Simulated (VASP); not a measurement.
# FeGe (P2_13) in VASP: a series of runs, part 3 of 3

VASP 6.6.1. The steps go on from the part before.

## 6. Relaxation of cell and atoms, LDA, collinear spin, ferromagnetic start

Input file INCAR:

```
SYSTEM = FeGe
PREC     = Accurate       ! precision mode
ENCUT    = 600            ! plane-wave cutoff, eV
EDIFF    = 1E-7           ! SCF threshold, eV
ISMEAR   = -1             ! smearing method
SIGMA    = 0.05           ! smearing width, eV
LREAL    = .FALSE.        ! projectors in reciprocal space
LASPH    = .TRUE.         ! aspherical terms in the spheres
NELM     = 200            ! most SCF steps
ALGO     = Normal         ! electronic algorithm
ISIF     = 3              ! what is computed and relaxed
LWAVE    = .FALSE.        ! write WAVECAR
LCHARG   = .FALSE.        ! write CHGCAR
ISPIN    = 2              ! spin polarisation
MAGMOM   = 0 0 0 0 3 3 3 3 ! initial moments
LORBIT   = 11             ! projections on sites
LMAXMIX  = 4              ! l up to which the mixer works
IBRION   = 2              ! ionic algorithm
NSW      = 60             ! ionic steps
EDIFFG   = -0.01          ! ionic threshold
GGA_COMPAT= .FALSE.      
NELMIN   = 4            
KPAR     = 4
```

Input file KPOINTS:

```
regular mesh
0
G
  6 6 6
  0 0 0
```

Input file POSCAR:

```
FeGe
1.0
    4.6890000000      0.0000000000      0.0000000000
    0.0000000000      4.6890000000      0.0000000000
    0.0000000000      0.0000000000      4.6890000000
Ge Fe
4 4
Direct
    0.1580000000      0.3420000000      0.6580000000
    0.3420000000      0.6580000000      0.1580000000
    0.6580000000      0.1580000000      0.3420000000
    0.8420000000      0.8420000000      0.8420000000
    0.8650000000      0.6350000000      0.3650000000
    0.6350000000      0.3650000000      0.8650000000
    0.3650000000      0.8650000000      0.6350000000
    0.1350000000      0.1350000000      0.1350000000
```

Potentials or basis: VASP PAW LDA potentials, release 64 (Ge_d, Fe).

Started as:

```console
$ cat potpaw_LDA.64/Ge_d/POTCAR potpaw_LDA.64/Fe/POTCAR > POTCAR
$ mpirun -np 4 vasp_std > vasp.out
```

Run time: 22 min. Hardware: 4 MPI ranks of Oxide Virtual Turin-like, shared host; peak memory 0.37 GiB.

It converged, with:

| Quantity | Value |
| --- | --- |
| Free energy | -59.8805 eV |
| Relaxed volume | 11.71 Å³/atom |
| Relaxed cell | a = 4.542 Å, b = 4.542 Å, c = 4.542 Å, α = 90.00°, β = 90.00°, γ = 90.00° |
| Space group after relaxing (to 0.1 Å) | P2_13 (No. 198) |
| Energy gained by relaxing | 57.5 meV/atom |
| Ionic steps | 11 |
| Pressure after relaxing | 0.0 GPa |
| Largest force after relaxing | 0.010 eV/Å |
| Band gap on the k mesh | 0.11 eV (least direct gap 0.14 eV) |
| Net moment | 0.00 μB per cell |
| Valence electrons inside the program's atomic spheres | Ge 12.62; Fe 7.57 |

Forces on the atoms (eV/Å):
```
Ge   0.002 -0.002  0.002
Ge  -0.002  0.002  0.002
Ge   0.002  0.002 -0.002
Ge  -0.002 -0.002 -0.002
Fe   0.006 -0.006  0.006
Fe  -0.006  0.006  0.006
Fe   0.006  0.006 -0.006
Fe  -0.006 -0.006 -0.006
```

Step by step:
| step | energy change (eV) | largest force (eV/Å) | pressure (GPa) | volume (Å³) |
| --- | --- | --- | --- | --- |
| 1 | 0.0000 | 0.2166 | -14.90 | 103.10 |
| 2 | 0.0521 | 0.6128 | 22.98 | 86.23 |
| 3 | -0.4421 | 0.3528 | -1.28 | 94.22 |
| 4 | -0.4444 | 0.3457 | -0.13 | 93.73 |
| 5 | -0.4443 | 0.3428 | 0.30 | 93.55 |
| 6 | -0.4581 | 0.0929 | 0.75 | 93.38 |
| 7 | -0.4590 | 0.0121 | 0.90 | 93.32 |
| 8 | -0.4585 | 0.0429 | -1.10 | 94.16 |
| 9 | -0.4601 | 0.0163 | -0.02 | 93.71 |
| 10 | -0.4601 | 0.0157 | 0.03 | 93.70 |
| 11 | -0.4601 | 0.0100 | 0.00 | 93.71 |

Final structure:
```xyz
8
Lattice="4.5421 0.0000 0.0000 0.0000 4.5421 0.0000 0.0000 0.0000 4.5421" Properties=species:S:1:pos:R:3 pbc="T T T"
Ge    0.7321    1.5390    3.0032
Ge    1.5390    3.0032    0.7321
Ge    3.0032    0.7321    1.5390
Ge    3.8100    3.8100    3.8100
Fe    3.9289    2.8843    1.6579
Fe    2.8843    1.6579    3.9289
Fe    1.6579    3.9289    2.8843
Fe    0.6132    0.6132    0.6132
```

Levels at points of the mesh, in eV from the valence-band top:
Spin up:
```
           k point  band 41  band 42  band 43  band 44  band 45  band 46  band 47  band 48
(0.00, 0.00, 0.00)    -0.21    -0.21    -0.05    -0.05     0.51     0.51     0.51     2.52
(0.50, 0.00, 0.00)    -0.33    -0.33    -0.01    -0.01     0.16     0.16     1.63     1.63
(0.50, 0.50, 0.00)    -0.94    -0.94    -0.30    -0.30     0.58     0.58     1.04     1.04
(0.50, 0.50, 0.50)    -0.52    -0.52    -0.52    -0.52     0.36     0.36     0.36     0.36
```
Spin down:
| k point | band 40 | band 41 | band 42 | band 43 | band 44 | band 45 | band 46 | band 47 | band 48 | band 49 |
| --- | --- | --- | --- | --- | --- | --- | --- | --- | --- | --- |
| (0.00, 0.00, 0.00) | -0.21 | -0.21 | -0.21 | -0.05 | -0.05 | 0.51 | 0.51 | 0.51 | 2.52 | 2.52 |
| (0.50, 0.00, 0.00) | -1.10 | -0.33 | -0.33 | -0.01 | -0.01 | 0.16 | 0.16 | 1.63 | 1.63 | 1.79 |
| (0.50, 0.50, 0.00) | -1.09 | -0.94 | -0.94 | -0.30 | -0.30 | 0.58 | 0.58 | 1.04 | 1.04 | 2.27 |
| (0.50, 0.50, 0.50) | -0.64 | -0.52 | -0.52 | -0.52 | -0.52 | 0.36 | 0.36 | 0.36 | 0.36 | 5.05 |

Caveat: the moments typed at the start vanished in this run. A k mesh can miss the band edges.

## 7. Overview

| level | fixed moment (μB) | cell | k mesh | pressure (GPa) | moment (μB) | largest force (eV/Å) |
| --- | --- | --- | --- | --- | --- | --- |
| PBEsol | 12.0 | a = 4.689 Å, 8 atoms, atomic positions A | 5 × 5 × 5 | 15.4 | 12.00 | 0.69 |
| PBEsol | 15.0 | a = 4.689 Å, 8 atoms, atomic positions A | 5 × 5 × 5 | 29.1 | 15.00 | 1.17 |
| PBEsol | 18.0 | a = 4.689 Å, 8 atoms, atomic positions A | 5 × 5 × 5 | 43.8 | 18.00 | 1.60 |
| r2SCAN | - | a = 4.718 Å, 8 atoms, atomic positions B | 6 × 6 × 6 | -0.2 | 7.89 | 0.02 |

Alike in all rows: task single point; potentials or basis VASP PAW PBE potentials, release 64 (Ge_d, Fe); spin collinear, ferromagnetic start; cutoff (eV) 520; smearing fermi-dirac 0.05 eV.

Caveats: the PAW data sets were made with another functional, which shifts forces and pressure a little; the cell stands under pressure (at least some runs); the total moment is fixed, so each spin has its own Fermi level and the state may be an excited one (at least some runs).

Absolute energies hang on the potentials; compare differences alone.
